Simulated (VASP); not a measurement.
Here is a VASP 6.6.1 calculation.

The input INCAR:

```
PREC     = Accurate       # precision mode
ENCUT    = 500            # plane-wave cutoff, eV
EDIFF    = 1E-6           # SCF threshold, eV
ISMEAR   = 0              # smearing method
SIGMA    = 0.2            # smearing width, eV
LREAL    = False          # projectors in reciprocal space
LASPH    = True           # aspherical terms in the spheres
NELM     = 120            # most SCF steps
ALGO     = Normal         # electronic algorithm
ISIF     = 2              # what is computed and relaxed
LWAVE    = False          # write WAVECAR
LCHARG   = False          # write CHGCAR
GGA      = PE             # functional
NBANDS   = 42             # bands
GGA_COMPAT= False
```

KPOINTS

```
regular mesh
0
Gamma
  3 3 3
```

The input POSCAR:

```
Cd4Se3
1.0
    3.9281479511      2.2679172784      4.0530395151
   -3.9281479511      2.2679172784      4.0530395151
    0.0000000000     -4.5358345526      4.0530395175
Cd Se
4 3
Direct
    0.7226731133      0.7226731133      0.7226731133
    0.2773268867      0.2773268867      0.2773268867
    0.0000000000      0.0000000000      0.0000000000
    0.5000000000      0.5000000000      0.5000000000
    0.0000000000      0.0000000000      0.5000000000
    0.5000000000      0.0000000000      0.0000000000
    0.0000000000      0.5000000000      0.0000000000
```

Potentials or basis: VASP PAW PBE potentials, release 64 (Cd, Se).

Launch:

```sh
$ cat potpaw_PBE.64/Cd/POTCAR potpaw_PBE.64/Se/POTCAR > POTCAR
$ mpirun -np 1 vasp_std > vasp.out
```

Q: What does it give for the band gap on the k mesh?

A: Zero (bands 33 and 34 overlap by 0.12 eV).

Q: Predict the largest force.

A: 0.059 eV/Å.

Q: What does it give for the pressure?

A: 0.2 GPa.

Forces on the atoms (eV/Å):
```
Cd   0.000  0.000  0.059
Cd   0.000  0.000 -0.059
Cd   0.000  0.000  0.000
Cd   0.000  0.000  0.000
Se   0.000  0.000  0.000
Se   0.000  0.000  0.000
Se   0.000  0.000  0.000
```

Caveat: semilocal functionals underestimate gaps, and a narrow one can read as zero.

The PBE single point behind this (7 atoms in its input) needed 2 min of wall time on one MPI rank of Intel Xeon (Emerald Rapids). The host was shared with other jobs.
